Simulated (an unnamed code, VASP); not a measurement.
# One calculation of ZnO, two programs

File INCAR:

```
ALGO     = Normal         # electronic algorithm
EDIFF    = 1E-6           # SCF threshold, eV
ENCUT    = 1340           # plane-wave cutoff, eV
GGA      = CA             # functional
GGA_COMPAT= F            
ISIF     = 2              # what is computed and relaxed
ISMEAR   = -1             # smearing method
LASPH    = T              # aspherical terms in the spheres
LCHARG   = F              # write CHGCAR
LREAL    = F              # projectors in reciprocal space
LWAVE    = F              # write WAVECAR
NBANDS   = 26             # bands
NELM     = 120            # most SCF steps
PREC     = Accurate       # precision mode
SIGMA    = 0.05           # smearing width, eV
```

The input KPOINTS:

```
k-points
0
Gamma
  7 7 4
```

Contents of POSCAR:

```
ZnO
1.0
    3.2493080000      0.0000000000      0.0000000000
   -1.6246540000      2.8139832727      0.0000000000
    0.0000000000      0.0000000000      5.2057090000
Zn O
2 2
Direct
    0.6666666667      0.3333333333      0.0000000000
    0.3333333333      0.6666666667      0.5000000000
    0.3333333333      0.6666666667      0.8790100000
    0.6666666667      0.3333333333      0.3790100000
```

input.yaml

```yaml
crystal:
  lattice:
    - [3.249308, 0.0, 0.0]
    - [-1.624654, 2.8139832727, 0.0]
    - [0.0, 0.0, 5.205709]
  atoms:
    - { symbol: Zn, position: [0.6666666667, 0.3333333333, 0.0] }
    - { symbol: Zn, position: [0.3333333333, 0.6666666667, 0.5] }
    - { symbol: O, position: [0.3333333333, 0.6666666667, 0.87901] }
    - { symbol: O, position: [0.6666666667, 0.3333333333, 0.37901] }
hamiltonian:
  xc: lda
  pseudopotentials: { kind: paw }
kpoints:
  mp_grid: { grid: [7, 7, 4] }
  band_path:
    path:
      - [[0.0, 0.0, 0.0], [0.5, 0.0, 0.0], [0.3333333333, 0.3333333333, 0.0], [0.0, 0.0, 0.0], [0.0, 0.0, 0.5], [0.5, 0.0, 0.5], [0.3333333333, 0.3333333333, 0.5], [0.0, 0.0, 0.5]]
      - [[0.5, 0.0, 0.5], [0.5, 0.0, 0.0]]
      - [[0.3333333333, 0.3333333333, 0.0], [0.3333333333, 0.3333333333, 0.5]]
    npoints: 14
scf:
  occupations: { method: fermi_dirac, width: 0.05 }
  n_extra_bands: 10
output:
  forces: true
  stress: true
  eigenvalues: true
  fatbands: false
  write_density: true
  write_potential: true
  elf: true
  volumetric_format: npy
```

Alike in both runs: functional LDA; k mesh 7 × 7 × 4; occupations fermi-dirac, width 0.05 eV; no spin polarisation.

|  | VASP | unnamed code |
| --- | --- | --- |
| version | VASP 6.6.1 | unnamed code |
| potentials or method | VASP PAW LDA potentials, release 64 (Zn, O_h) | unnamed-code PAW |
| plane-wave cutoff (eV) | 1340 | 420 |
| valence electrons in the cell | 36 | 36 |
| task | single point | band structure |

|  | VASP | unnamed code | unnamed code less VASP |
| --- | --- | --- | --- |
| gap on the k mesh at the Fermi level (eV) | 0.74 | 0.73 | -0.010 |
| least direct gap on the mesh (eV) | 0.74 | 0.73 | -0.010 |
| pressure (GPa) | -6.2 | -7.1 | -0.87 |
| traceless stress, the component that is largest in VASP (GPa) | 1.18 | 1.15 | -0.038 |
| rms of the force components (eV/Å) | 0.032 | 0.030 | -0.0021 |

LDA's correlation is that of Perdew and Zunger in VASP and of Perdew and Wang (1992) in the unnamed code. Atom by atom the forces differ by 0.002 eV/Å (rms over components).

Time and hardware:

|  | VASP | unnamed code |
| --- | --- | --- |
| wall time | not given | 6.5 s |
| run on | 1 core | 2 threads |
| processor | AMD EPYC 9R45 (Zen 5) | Arm Neoverse V1 |
| launch command | `mpirun -np 1 vasp_std > vasp.out` | `dft run input.yaml --threads 2 --pin off --max-ram 5632MiB --backend cpu --events-out ev --progress --plain --runs-dir out` |

Each run was timed once on a host shared with other jobs, which can slow it. A time includes anything else that the run computed. The unnamed code was a development build. These times show the scale of the cost.
